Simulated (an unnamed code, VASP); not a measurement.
## Sb2As3 in VASP and in the unnamed code

```xyz
5
Lattice="2.0423 1.1791 8.3062 -2.0423 1.1791 8.3062 0.0000 -2.3582 8.3062" Properties=species:S:1:pos:R:3 pbc="T T T"
Sb    0.0000    0.0000   10.0281
Sb    0.0000    0.0000   14.8904
As    0.0000    0.0000    0.0000
As    0.0000    0.0000    4.9236
As    0.0000    0.0000   19.9949
```

Alike in both runs: functional PBE; k mesh 12 × 12 × 12; occupations gaussian, width 0.1 eV; no spin polarisation.

The unnamed code relaxed the structure, and its values are those at the end. VASP's run is a single point on that final structure, the one shown.

|  | VASP | unnamed code |
| --- | --- | --- |
| version | VASP 6.6.1 | unnamed code |
| potentials or method | VASP PAW PBE potentials, release 64 (Sb, As) | scalar-relativistic, plane waves, PAW |
| plane-wave cutoff (eV) | 520 | 420 |
| valence electrons in the cell | 25 | 75 |

|  | VASP | unnamed code | unnamed code less VASP |
| --- | --- | --- | --- |
| gap on the k mesh at the Fermi level (eV) | none | none | - |
| pressure (GPa) | 0.0 | 0.0 | -0.02 |

A gap of «none» marks a metal or a gap that the smearing closes. VASP's potentials hold 25 valence electrons a cell and the unnamed code's 75, so a difference there can come from the potentials and not from the codes.

Neither program's run includes spin-orbit coupling.

Cost of the runs:

|  | VASP | unnamed code |
| --- | --- | --- |
| wall time | not given | 6.1 min |
| run on | 1 core | 1 thread |
| processor | AMD EPYC 9R45 (Zen 5) | Intel Xeon Platinum 8259CL (Skylake/Cascade Lake) |
| launch command | `mpirun -np 1 vasp_std > vasp.out` | `dft run input.yaml --threads 1 --pin off --max-ram 2560MiB --backend cpu --events-out ev --progress --plain --runs-dir out` |

Each time is that of a single run on a host shared with other jobs, which can slow it. The unnamed code's time covers its whole relaxation, of 4 steps. The unnamed code was a development build.
